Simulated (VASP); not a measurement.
The system is Si.

```
Si
1.0
     1.80151   -1.78362    0.00000
     1.80151    1.78362    0.00000
    -1.29643    0.00000    2.33014
Si
1
Direct
  0.00000 0.00000 0.50000
```

The cell was generated, and may not be a known phase.

| Quantity | Value |
| --- | --- |
| Program | VASP 6.6.1 |
| Task | relaxation of cell and atoms |
| Functional | PBE |
| Potentials or basis | VASP PAW PBE potentials, release 64 (Si) |
| Cutoff | 600 eV |
| k mesh | 24 × 24 × 24 |
| Occupations | gaussian, width 0.1 eV |
| Spin | no spin polarisation |

At the start: pressure 0.3 GPa; volume 14.97 Å³/atom.

Q: How do energy, volume and symmetry change on relaxing?

A: Over 31 steps the energy falls by 176.0 meV/atom and the volume is 15.10 Å³/atom (+0.8 %); space group C2/m (No. 12, to 0.1 Å) before, P6/mmm (No. 191, to 0.1 Å).

Step by step:
```csv
step,energy change (eV),largest force (eV/Å),pressure (GPa),volume (Å³)
1,0.0000,0.0000,0.30,14.97
2,-0.0090,0.0000,0.21,15.03
3,-0.0283,0.0000,0.46,15.16
4,-0.0397,0.0000,2.33,15.26
5,-0.0028,0.0000,10.73,14.82
6,-0.0426,0.0000,6.07,15.11
7,-0.0453,0.0000,5.83,15.15
8,-0.0530,0.0000,5.11,15.26
9,-0.0673,0.0000,3.68,15.47
10,-0.0874,0.0000,0.67,15.86
11,-0.0871,0.0000,-0.47,15.99
12,-0.0880,0.0000,0.13,15.92
13,-0.0970,0.0000,-0.33,15.94
14,-0.1164,0.0000,-1.53,15.99
15,-0.1288,0.0000,-3.14,16.07
16,-0.1290,0.0000,-2.98,16.06
17,-0.1333,0.0000,-2.11,15.89
18,-0.1400,0.0000,0.80,15.37
19,-0.1452,0.0000,0.84,15.31
20,-0.1571,0.0000,1.25,15.11
21,-0.1601,0.0000,3.57,14.65
22,-0.1637,0.0000,2.23,14.87
23,-0.1700,0.0000,0.97,15.00
24,-0.1734,0.0000,-0.23,15.14
25,-0.1719,0.0000,-2.00,15.41
26,-0.1740,0.0000,-0.82,15.23
27,-0.1755,0.0000,-0.30,15.14
28,-0.1759,0.0000,0.19,15.07
29,-0.1759,0.0000,0.21,15.06
30,-0.1760,0.0000,0.05,15.09
31,-0.1760,0.0000,-0.03,15.10
```

Final structure:
```
CELL_PARAMETERS angstrom
2.19166 -1.32722 0.66223
2.19166 1.32722 0.66223
-0.72258 0.00000 2.37720
ATOMIC_POSITIONS crystal
Si 0.00000 0.00000 0.50000
```

The PBE cell relaxation behind this needed 23 min of wall time on one MPI rank of Intel Xeon 6975P-C (Granite Rapids). The command was `mpirun -np 1 vasp_std > vasp.out`. The host was shared with other jobs, which can slow a run.
